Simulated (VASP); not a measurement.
# KI (Fm-3m) in VASP: single point with PBE+D3(BJ)

Aim: the single point of KI with PBE+D3(BJ).

Program: VASP 6.6.1. These are calculated values, not measurements. Logs are shortened: lines on timing, memory, paths and dates and some standing lists are left out, and cuts for length are marked.

## Step 1: The cell of the first run

The structure is cubic, space group Fm-3m (No. 225). Conventional cell: a = 7.002 Å, b = 7.002 Å, c = 7.002 Å, α = 90.00°, β = 90.00°, γ = 90.00°. Within 4.6 Å of K (site symmetry m-3m) lie 6 I at 3.50 Å. Within 4.6 Å of I (site symmetry m-3m) lie 6 K at 3.50 Å.

## Step 2: Single point, PBE+D3(BJ)

File INCAR:

```
PREC = Accurate
ENCUT = 500
EDIFF = 1E-6
ISMEAR = 0
SIGMA = 0.02
LREAL = False
LASPH = True
NELM = 120
ALGO = Normal
ISIF = 2
LWAVE = False
LCHARG = False
GGA = PE
IVDW = 12
NBANDS = 15
GGA_COMPAT = False
```

File KPOINTS:

```
Automatic mesh
0
Gamma
  6 6 6
```

File POSCAR:

```
KI
1.0
    0.0000000000      3.5008777495      3.5008777495
    3.5008777495      0.0000000000      3.5008777495
    3.5008777495      3.5008777495      0.0000000000
K I
1 1
Direct
    0.0000000000      0.0000000000      0.0000000000
    0.5000000000      0.5000000000      0.5000000000
```

Potentials or basis: VASP PAW PBE potentials, release 64 (K_sv, I).

The run is started by

```bash
cat potpaw_PBE.64/K_sv/POTCAR potpaw_PBE.64/I/POTCAR > POTCAR
mpirun -np 1 vasp_std > vasp.out
```

OUTCAR:

```text
PREC = Accurate
   ENCUT = 500
   EDIFF = 1E-6
   ISMEAR = 0
   LREAL = False
   LASPH = True
   NELM = 120
   ISIF = 2
   GGA = PE
   IVDW = 12
 IVDW          = 12

 ion  position               nearest neighbor table
   1  0.000  0.000  0.000-   2 3.50   2 3.50   2 3.50   2 3.50   2 3.50   2 3.50
   2  0.500  0.500  0.500-   1 3.50   1 3.50   1 3.50   1 3.50   1 3.50   1 3.50

  LATTYP: Found a face centered cubic cell.
 ALAT       =     7.0017554990

  Lattice vectors:

 A1 = (   0.0000000000,   3.5008777495,   3.5008777495)
 A2 = (   3.5008777495,   0.0000000000,   3.5008777495)
 A3 = (   3.5008777495,   3.5008777495,   0.0000000000)

Analysis of symmetry for initial positions (statically):
=====================================================================
 Subroutine PRICEL returns:
 Original cell was already a primitive cell.

 Routine SETGRP: Setting up the symmetry group for a
 face centered cubic supercell.

 Subroutine GETGRP returns: Found 48 space group operations
 (whereof 48 operations were pure point group operations)
 out of a pool of 48 trial point group operations.

The static configuration has the point symmetry O_h .

Analysis of symmetry for dynamics (positions and initial velocities):
=====================================================================
 Subroutine PRICEL returns:
 Original cell was already a primitive cell.

 Routine SETGRP: Setting up the symmetry group for a
 face centered cubic supercell.

 Subroutine GETGRP returns: Found 48 space group operations
 (whereof 48 operations were pure point group operations)
 out of a pool of 48 trial point group operations.

The dynamic configuration has the point symmetry O_h .

 Subroutine INISYM returns: Found 48 space group operations
 (whereof 48 operations are pure point group operations),
 and found     1 'primitive' translations

----------------------------------------------------------------------------------------

                                     Primitive cell

  volume of cell :      85.8145

  direct lattice vectors                    reciprocal lattice vectors
     0.000000000  3.500877749  3.500877749    -0.142821325  0.142821325  0.142821325
     3.500877749  0.000000000  3.500877749     0.142821325 -0.142821325  0.142821325
     3.500877749  3.500877749  0.000000000     0.142821325  0.142821325 -0.142821325

  length of vectors
     4.950988794  4.950988794  4.950988794     0.247373792  0.247373792  0.247373792

  position of ions in fractional coordinates (direct lattice)
     0.000000000  0.000000000  0.000000000
     0.500000000  0.500000000  0.500000000

  ion indices of the primitive-cell ions
   primitive index   ion index
                 1           1
                 2           2

----------------------------------------------------------------------------------------

 KPOINTS: Automatic mesh

Automatic generation of k-mesh.
 Grid dimensions read from file:
 generate k-points for:    6    6    6

 Generating k-lattice:

  Cartesian coordinates                     Fractional coordinates (reciprocal lattice)
    -0.023803554  0.023803554  0.023803554     0.166666667  0.000000000  0.000000000
     0.023803554 -0.023803554  0.023803554     0.000000000  0.166666667  0.000000000
     0.023803554  0.023803554 -0.023803554     0.000000000  0.000000000  0.166666667

  Length of vectors
     0.041228965  0.041228965  0.041228965

  Shift w.r.t. Gamma in fractional coordinates (k-lattice)
     0.000000000  0.000000000  0.000000000

 Subroutine IBZKPT returns following result:
 ===========================================

 Found     16 irreducible k-points:

 Following reciprocal coordinates:
            Coordinates               Weight
  0.000000  0.000000  0.000000      1.000000
  0.166667  0.000000  0.000000      8.000000
  0.333333  0.000000  0.000000      8.000000
  0.500000  0.000000  0.000000      4.000000
  0.166667  0.166667  0.000000      6.000000
  0.333333  0.166667  0.000000     24.000000
[... 8 lines left out ...]
 -0.333333  0.333333  0.166667     24.000000
 -0.333333  0.500000  0.166667     12.000000
   k-points           NKPTS =     16   k-points in BZ     NKDIM =     16   number of bands    NBANDS=     15
   number of dos      NEDOS =    301   number of ions     NIONS =      2
   total plane-waves  NPLWV =  46656
   dimension x,y,z NGX =    36 NGY =   36 NGZ =   36
   dimension x,y,z NGXF=    72 NGYF=   72 NGZF=   72
   ions per type =               1   1
   NGX,Y,Z   is equivalent  to a cutoff of  12.09, 12.09, 12.09 a.u.
   NGXF,Y,Z  is equivalent  to a cutoff of  24.18, 24.18, 24.18 a.u.
 SYSTEM =  unknown system
   PREC   = accura    normal or accurate (medium, high low for compatibility)
   ISTART =      0    job   : 0-new  1-cont  2-samecut
   ICHARG =      2    charge: 1-file 2-atom 10-const
   ISPIN  =      1    spin polarized calculation?
   LNONCOLLINEAR =      F non collinear calculations
   LSORBIT =      F    spin-orbit coupling
   LASPH  =      T    aspherical Exc in radial PAW
   ENCUT  =  500.0 eV  36.75 Ry    6.06 a.u.   9.03  9.03  9.03*2*pi/ulx,y,z
   NELM   =    120;   NELMIN=  2; NELMDL= -5     # of ELM steps
   EDIFF  = 0.1E-05   stopping-criterion for ELM
   LREAL  =      F    real-space projection
   EDIFFG = 0.1E-04   stopping-criterion for IOM
   NSW    =      0    number of steps for IOM
   IBRION =     -1    ionic relax: 0-MD 1-quasi-New 2-CG
   NFREE  =      0    steps in history (QN), initial steepest desc. (CG)
   ISIF   =      2    stress and relaxation
   ISYM   =      2    0-nonsym 1-usesym 2-fastsym
   POTIM  = 0.5000    time-step for ionic-motion
   TEBEG  =    0.0;   TEEND  =   0.0 temperature during run
   PSTRESS=    0.0 pullay stress
   NELECT =      16.0000    total number of electrons
   NUPDOWN=      -1.0000    fix difference up-down
   EMIN   =  10.00;   EMAX   =-10.00  energy-range for DOS
   EFERMI =   0.00;   METHOD = LEGACY
   ISMEAR =     0;   SIGMA  =   0.02  broadening in eV -4-tet -1-fermi 0-gaus
   EFERMI_NEDOS =   21; number of points for ismear=-14 and -15
   IALGO  =     38    algorithm
   IMIX   =      4    mixing-type and parameters
     AMIX     =   0.40;   BMIX     =  1.00
     AMIX_MAG =   1.60;   BMIX_MAG =  1.00
  volume/ion in A,a.u.               =      42.91       289.55
  Fermi-wavevector in a.u.,A,eV,Ry     =   0.935250  1.767367 11.900924  0.874693
  Thomas-Fermi vector in A             =   2.062139
   LORBIT       =      0    0 simple, 1 ext, 2 COOP (PROOUT), +10 PAW based schemes
   GGA     = PE    functional components
   LHFCALC =     F    Hartree Fock is set to
   AEXX    =    0.0000 exact exchange contribution
   IVDW    =    12    specifies the selected vdW correction
   LEPSILON=     F    determine dielectric tensor
   LRPA    =     F    only Hartree local field effects (RPA)
 non-spin polarized calculation
 Gauss-broadening in eV      SIGMA  =   0.02
  energy-cutoff  :      500.00
  volume of cell :       85.81
 maximum number of plane-waves:      2200
   NGX = 17   NGY = 17   NGZ = 17

 number of electron      15.9999997 magnetization

 Free energy of the ion-electron system (eV)
  ---------------------------------------------------
  ext. energy  EPLUGINS =         0.00000000
  ---------------------------------------------------
  free energy    TOTEN  =        -5.54425242 eV

  energy without entropy =       -5.54425242  energy(sigma->0) =       -5.54425242

 E-fermi :  -0.1813     XC(G=0):  -7.2850

 val. band max:       -0.2720682870   @ k =   0.0000   0.0000   0.0000
 cond. band min:       3.7551829325   @ k =   0.0000   0.0000   0.0000
 fundamental gap:      4.0272512195
 Fermi energy:        -0.1812528165

 k-point     1 :       0.0000    0.0000    0.0000
  band No.  band energies     occupation
      1     -28.7275      2.00000
      2     -12.2185      2.00000
      3     -12.2185      2.00000
      4     -12.2185      2.00000
      5     -10.8162      2.00000
      6      -0.2721      2.00000
      7      -0.2721      2.00000
      8      -0.2721      2.00000
      9       3.7552      0.00000
     10       6.2126      0.00000
     11       6.2126      0.00000
     12       6.2126      0.00000
     13       6.9482      0.00000
     14       6.9482      0.00000
     15       9.5457      0.00000

 k-point     2 :       0.1667    0.0000    0.0000
  band No.  band energies     occupation
      1     -28.7269      2.00000
      2     -12.2671      2.00000
      3     -12.2191      2.00000
      4     -12.2191      2.00000
      5     -10.7329      2.00000
      6      -0.7111      2.00000
      7      -0.3691      2.00000
      8      -0.3691      2.00000
      9       4.3924      0.00000
     10       6.1429      0.00000
     11       6.5113      0.00000
     12       6.5113      0.00000
     13       7.2811      0.00000
     14       7.2811      0.00000
     15      10.4402      0.00000

 k-point     3 :       0.3333    0.0000    0.0000
  band No.  band energies     occupation
      1     -28.7257      2.00000
      2     -12.3521      2.00000
      3     -12.2204      2.00000
      4     -12.2204      2.00000
      5     -10.5762      2.00000
      6      -1.3785      2.00000
      7      -0.5481      2.00000
      8      -0.5481      2.00000
      9       5.1207      0.00000
     10       6.8215      0.00000
     11       7.2397      0.00000
     12       7.2397      0.00000
     13       8.1531      0.00000
     14       8.1531      0.00000
     15       9.5254      0.00000
[... 199 lines left out ...]
 k-point    15 :      -0.3333    0.3333    0.1667
  band No.  band energies     occupation
      1     -28.7245      2.00000
      2     -12.3176      2.00000
      3     -12.2460      2.00000
      4     -12.2352      2.00000
      5     -10.5685      2.00000
      6      -1.2845      2.00000
      7      -0.9413      2.00000
      8      -0.7408      2.00000
      9       6.0159      0.00000
     10       6.3458      0.00000
     11       6.8401      0.00000
     12       8.0577      0.00000
     13       8.5776      0.00000
     14       8.9965      0.00000
     15       9.7194      0.00000

 k-point    16 :      -0.3333    0.5000    0.1667
  band No.  band energies     occupation
      1     -28.7243      2.00000
      2     -12.2686      2.00000
      3     -12.2620      2.00000
      4     -12.2467      2.00000
      5     -10.6089      2.00000
      6      -1.1811      2.00000
      7      -0.8597      2.00000
      8      -0.8443      2.00000
      9       5.3759      0.00000
     10       6.1915      0.00000
     11       7.1837      0.00000
     12       8.1448      0.00000
     13       8.3257      0.00000
     14       9.4340      0.00000
     15       9.9143      0.00000

------------------------ aborting loop because EDIFF is reached ----------------------------------------

 Edisp (eV)   -0.46744

 E8    (eV) :    -0.2259

  FORCE on cell =-STRESS in cart. coord.  units (eV):
  Direction    XX          YY          ZZ          XY          YZ          ZX
  --------------------------------------------------------------------------------------
  -------------------------------------------------------------------------------------
  Total       0.03386     0.03386     0.03386    -0.00000     0.00000    -0.00000
  in kB       0.63213     0.63213     0.63213    -0.00000     0.00000    -0.00000
  external pressure =        0.63 kB  Pullay stress =        0.00 kB

 VOLUME and BASIS-vectors are now :
 -----------------------------------------------------------------------------
  energy-cutoff  :      500.00
  volume of cell :       85.81
      direct lattice vectors                 reciprocal lattice vectors
     0.000000000  3.500877749  3.500877749    -0.142821325  0.142821325  0.142821325
     3.500877749  0.000000000  3.500877749     0.142821325 -0.142821325  0.142821325
     3.500877749  3.500877749  0.000000000     0.142821325  0.142821325 -0.142821325

 POSITION                                       TOTAL-FORCE (eV/Angst)
 -----------------------------------------------------------------------------------
      0.00000      0.00000      0.00000         0.000000     -0.000000     -0.000000
      3.50088      3.50088      3.50088        -0.000000      0.000000      0.000000
 -----------------------------------------------------------------------------------
    total drift:                                0.000000      0.000000      0.000000

  FREE ENERGIE OF THE ION-ELECTRON SYSTEM (eV)
  ---------------------------------------------------
  free  energy   TOTEN  =        -6.0116949801 eV

  energy  without entropy=       -6.0116949801  energy(sigma->0) =       -6.01169498
```

Wall time 12 s (1 thread of Intel Xeon 8481C, shared host); peak memory 0.21 GiB.

What came out:

- Free energy: -6.0117 eV
- Pressure: 0.1 GPa
- Band gap on the k mesh: 4.03 eV
- Dispersion energy per atom: -0.234 eV

Levels at points of the mesh, in eV from the valence-band top:
| k point | band 6 | band 7 | band 8 | band 9 | band 10 | band 11 |
| --- | --- | --- | --- | --- | --- | --- |
| (0.00, 0.00, 0.00) | 0.00 | 0.00 | 0.00 | 4.03 | 6.48 | 6.48 |
| (0.50, 0.00, 0.00) | -1.38 | -0.36 | -0.36 | 5.55 | 7.79 | 8.20 |
| (0.50, 0.50, 0.00) | -1.04 | -0.38 | -0.38 | 4.89 | 5.83 | 8.12 |

Caveat: spin-orbit coupling is left out, which moves the levels of the heavy elements.
